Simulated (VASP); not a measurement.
# BaSr3 (Fm-3m) in VASP: notebook, part 2 of 2

VASP 6.6.1. Earlier steps stand in the parts before.

### 5 Relaxation of the atoms, LDA

Contents of INCAR:

```
PREC = Accurate
ENCUT = 450
EDIFF = 1E-7
ISMEAR = -1
SIGMA = 0.1
LREAL = F
LASPH = T
NELM = 120
ALGO = Normal
ISIF = 2
LWAVE = F
LCHARG = F
IBRION = 2
NSW = 80
EDIFFG = -0.01
GGA_COMPAT = F
NELMIN = 4
```

Contents of KPOINTS:

```
Automatic mesh
0
Gamma
  3 3 3
```

Contents of POSCAR:

```
BaSr3
1.0
    0.0000000000      4.8750300000      4.8750300000
    4.8750300000      0.0000000000      4.8750300000
    4.8750300000      4.8750300000      0.0000000000
Ba Sr
1 3
Direct
    0.0000000000      0.0000000000      0.0000000000
    0.2500000000      0.2500000000      0.2500000000
    0.7500000000      0.7500000000      0.7500000000
    0.5000000000      0.5000000000      0.5000000000
```

Potentials or basis: VASP PAW LDA potentials, release 64 (Ba_sv, Sr_sv).

Command:

```
cat potpaw_LDA.64/Ba_sv/POTCAR potpaw_LDA.64/Sr_sv/POTCAR > POTCAR
mpirun -np 1 vasp_std > vasp.out
```

OUTCAR:

```text
PREC = Accurate
   ENCUT = 450
   EDIFF = 1E-7
   ISMEAR = -1
   LREAL = F
   LASPH = T
   NELM = 120
   ISIF = 2
   IBRION = 2
   NSW = 80
   EDIFFG = -0.01
   NELMIN = 4

 ion  position               nearest neighbor table
   1  0.000  0.000  0.000-   3 4.22   3 4.22   3 4.22   2 4.22   3 4.22   2 4.22   2 4.22   2 4.22
                             4 4.88   4 4.88   4 4.88   4 4.88   4 4.88   4 4.88
   2  0.250  0.250  0.250-   1 4.22   1 4.22   1 4.22   1 4.22   4 4.22   4 4.22   4 4.22   4 4.22
                             3 4.88   3 4.88   3 4.88   3 4.88   3 4.88   3 4.88
   3  0.750  0.750  0.750-   4 4.22   4 4.22   4 4.22   1 4.22   4 4.22   1 4.22   1 4.22   1 4.22
                             2 4.88   2 4.88   2 4.88   2 4.88   2 4.88   2 4.88
   4  0.500  0.500  0.500-   2 4.22   2 4.22   2 4.22   2 4.22   3 4.22   3 4.22   3 4.22   3 4.22
                             1 4.88   1 4.88   1 4.88   1 4.88   1 4.88   1 4.88

  LATTYP: Found a face centered cubic cell.
 ALAT       =     9.7500600000

  Lattice vectors:

 A1 = (   0.0000000000,   4.8750300000,   4.8750300000)
 A2 = (   4.8750300000,   0.0000000000,   4.8750300000)
 A3 = (   4.8750300000,   4.8750300000,   0.0000000000)

Analysis of symmetry for initial positions (statically):
=====================================================================
 Subroutine PRICEL returns:
 Original cell was already a primitive cell.

 Routine SETGRP: Setting up the symmetry group for a
 face centered cubic supercell.

 Subroutine GETGRP returns: Found 48 space group operations
 (whereof 48 operations were pure point group operations)
 out of a pool of 48 trial point group operations.

The static configuration has the point symmetry O_h .

Analysis of symmetry for dynamics (positions and initial velocities):
=====================================================================
 Subroutine PRICEL returns:
 Original cell was already a primitive cell.

 Routine SETGRP: Setting up the symmetry group for a
 face centered cubic supercell.

 Subroutine GETGRP returns: Found 48 space group operations
 (whereof 48 operations were pure point group operations)
 out of a pool of 48 trial point group operations.

The dynamic configuration has the point symmetry O_h .

 Subroutine INISYM returns: Found 48 space group operations
 (whereof 48 operations are pure point group operations),
 and found     1 'primitive' translations

----------------------------------------------------------------------------------------

                                     Primitive cell

  volume of cell :     231.7191

  direct lattice vectors                    reciprocal lattice vectors
     0.000000000  4.875030000  4.875030000    -0.102563471  0.102563471  0.102563471
     4.875030000  0.000000000  4.875030000     0.102563471 -0.102563471  0.102563471
     4.875030000  4.875030000  0.000000000     0.102563471  0.102563471 -0.102563471

  length of vectors
     6.894333543  6.894333543  6.894333543     0.177645143  0.177645143  0.177645143

  position of ions in fractional coordinates (direct lattice)
     0.000000000  0.000000000  0.000000000
     0.250000000  0.250000000  0.250000000
     0.750000000  0.750000000  0.750000000
     0.500000000  0.500000000  0.500000000

  ion indices of the primitive-cell ions
[... 25 lines left out ...]
     0.000000000  0.000000000  0.000000000

 Subroutine IBZKPT returns following result:
 ===========================================

 Found      4 irreducible k-points:

 Following reciprocal coordinates:
            Coordinates               Weight
  0.000000  0.000000  0.000000      1.000000
  0.333333  0.000000  0.000000      8.000000
  0.333333  0.333333  0.000000      6.000000
 -0.333333  0.333333  0.000000     12.000000
   k-points           NKPTS =      4   k-points in BZ     NKDIM =      4   number of bands    NBANDS=     24
   number of dos      NEDOS =    301   number of ions     NIONS =      4
   total plane-waves  NPLWV = 110592
   dimension x,y,z NGX =    48 NGY =   48 NGZ =   48
   dimension x,y,z NGXF=    96 NGYF=   96 NGZF=   96
   ions per type =               1   3
   NGX,Y,Z   is equivalent  to a cutoff of  11.57, 11.57, 11.57 a.u.
   NGXF,Y,Z  is equivalent  to a cutoff of  23.15, 23.15, 23.15 a.u.
 SYSTEM =  unknown system
   PREC   = accura    normal or accurate (medium, high low for compatibility)
   ISTART =      0    job   : 0-new  1-cont  2-samecut
   ICHARG =      2    charge: 1-file 2-atom 10-const
   ISPIN  =      1    spin polarized calculation?
   LNONCOLLINEAR =      F non collinear calculations
   LSORBIT =      F    spin-orbit coupling
   LASPH  =      T    aspherical Exc in radial PAW
   ENCUT  =  450.0 eV  33.07 Ry    5.75 a.u.  11.92 11.92 11.92*2*pi/ulx,y,z
   NELM   =    120;   NELMIN=  4; NELMDL= -5     # of ELM steps
   EDIFF  = 0.1E-06   stopping-criterion for ELM
   LREAL  =      F    real-space projection
   EDIFFG = -.1E-01   stopping-criterion for IOM
   NSW    =     80    number of steps for IOM
   IBRION =      2    ionic relax: 0-MD 1-quasi-New 2-CG
   NFREE  =      1    steps in history (QN), initial steepest desc. (CG)
   ISIF   =      2    stress and relaxation
   ISYM   =      2    0-nonsym 1-usesym 2-fastsym
   POTIM  = 0.5000    time-step for ionic-motion
   TEBEG  =    0.0;   TEEND  =   0.0 temperature during run
   PSTRESS=    0.0 pullay stress
   NELECT =      40.0000    total number of electrons
   NUPDOWN=      -1.0000    fix difference up-down
   EMIN   =  10.00;   EMAX   =-10.00  energy-range for DOS
   EFERMI =   0.00;   METHOD = LEGACY
   ISMEAR =    -1;   SIGMA  =   0.10  broadening in eV -4-tet -1-fermi 0-gaus
   EFERMI_NEDOS =   21; number of points for ismear=-14 and -15
   IALGO  =     38    algorithm
   IMIX   =      4    mixing-type and parameters
     AMIX     =   0.40;   BMIX     =  1.00
     AMIX_MAG =   1.60;   BMIX_MAG =  1.00
  volume/ion in A,a.u.               =      57.93       390.93
  Fermi-wavevector in a.u.,A,eV,Ry     =   0.911537  1.722555 11.305072  0.830899
  Thomas-Fermi vector in A             =   2.035828
   LORBIT       =      0    0 simple, 1 ext, 2 COOP (PROOUT), +10 PAW based schemes
   GGA     = CA    functional components
   LHFCALC =     F    Hartree Fock is set to
   AEXX    =    0.0000 exact exchange contribution
   IVDW    =     0    specifies the selected vdW correction
   LEPSILON=     F    determine dielectric tensor
   LRPA    =     F    only Hartree local field effects (RPA)
 conjugate gradient relaxation of ions
 non-spin polarized calculation
  energy-cutoff  :      450.00
  volume of cell :      231.72
 maximum number of plane-waves:      5032
   NGX = 23   NGY = 23   NGZ = 23

 number of electron      40.0000003 magnetization

 Free energy of the ion-electron system (eV)
  ---------------------------------------------------
  ext. energy  EPLUGINS =         0.00000000
  ---------------------------------------------------
  free energy    TOTEN  =        -7.82640288 eV

  energy without entropy =       -7.61531333  energy(sigma->0) =       -7.72085811

 E-fermi :   1.4041     XC(G=0):  -7.5197

 val. band max:        1.3134556931   @ k =   0.3333   0.0000   0.0000
 cond. band min:       1.5184873215   @ k =   0.0000   0.0000   0.0000
 fundamental gap:      0.2050316284
 Fermi energy:         1.4041119697

 k-point     1 :       0.0000    0.0000    0.0000
  band No.  band energies     occupation
      1     -35.1298      2.00000
      2     -35.1162      2.00000
      3     -35.1130      2.00000
      4     -27.3926      2.00000
      5     -17.2360      2.00000
      6     -17.2360      2.00000
[... 97 lines left out ...]
     23       2.2217      0.00056
     24       2.2606      0.00038

------------------------ aborting loop because EDIFF is reached ----------------------------------------

  FORCE on cell =-STRESS in cart. coord.  units (eV):
  Direction    XX          YY          ZZ          XY          YZ          ZX
  --------------------------------------------------------------------------------------
  -------------------------------------------------------------------------------------
  Total       -2.4977223     -2.4977223     -2.4977223      0.0000000      0.0000000     -0.0000000
  in kB      -17.2700211    -17.2700211    -17.2700211      0.0000000      0.0000000     -0.0000000
  external PRESSURE =     -17.2700211 kB  Pullay stress =       0.0000000 kB

 VOLUME and BASIS-vectors are now :
 -----------------------------------------------------------------------------
  energy-cutoff  :      450.00
  volume of cell :      231.72
      direct lattice vectors                 reciprocal lattice vectors
     0.000000000  4.875030000  4.875030000    -0.102563471  0.102563471  0.102563471
     4.875030000  0.000000000  4.875030000     0.102563471 -0.102563471  0.102563471
     4.875030000  4.875030000  0.000000000     0.102563471  0.102563471 -0.102563471

 POSITION                                       TOTAL-FORCE (eV/Angst)
 -----------------------------------------------------------------------------------
      0.00000      0.00000      0.00000         0.000000      0.000000      0.000000
      2.43751      2.43751      2.43751         0.000000      0.000000      0.000000
      7.31255      7.31255      7.31255        -0.000000     -0.000000     -0.000000
      4.87503      4.87503      4.87503         0.000000      0.000000      0.000000
 -----------------------------------------------------------------------------------
    total drift:                               -0.000000     -0.000000     -0.000000

  FREE ENERGIE OF THE ION-ELECTRON SYSTEM (eV)
  ---------------------------------------------------
  free  energy   TOTEN  =        -7.8264028812 eV

  energy  without entropy=       -7.6153133310  energy(sigma->0) =       -7.72085811

 reached required accuracy - stopping structural energy minimisation
```

It took 13 s on 1 thread of Intel Xeon 8481C, shared host; peak memory 0.25 GiB.

What came out:

```
Free energy             : -7.8264 eV
Pressure after relaxing : -1.7 GPa
Band gap on the k mesh  : zero (filled and empty bands touch)
```

Final structure:
```yaml
crystal:
  lattice:
    - [0.00000, 4.87503, 4.87503]
    - [4.87503, 0.00000, 4.87503]
    - [4.87503, 4.87503, 0.00000]
  atoms:
    - { symbol: Ba, position: [0.00000, 0.00000, 0.00000] }
    - { symbol: Sr, position: [0.25000, 0.25000, 0.25000] }
    - { symbol: Sr, position: [0.75000, 0.75000, 0.75000] }
    - { symbol: Sr, position: [0.50000, 0.50000, 0.50000] }
```

Caveat: the k points lie up to 0.37 Å⁻¹ apart; the relaxation stopped at its first step, so nothing moved; spin-orbit coupling is left out, which moves the levels of the heavy elements.

The gap in the log of VASP goes by the Fermi energy; the results here count the filled bands.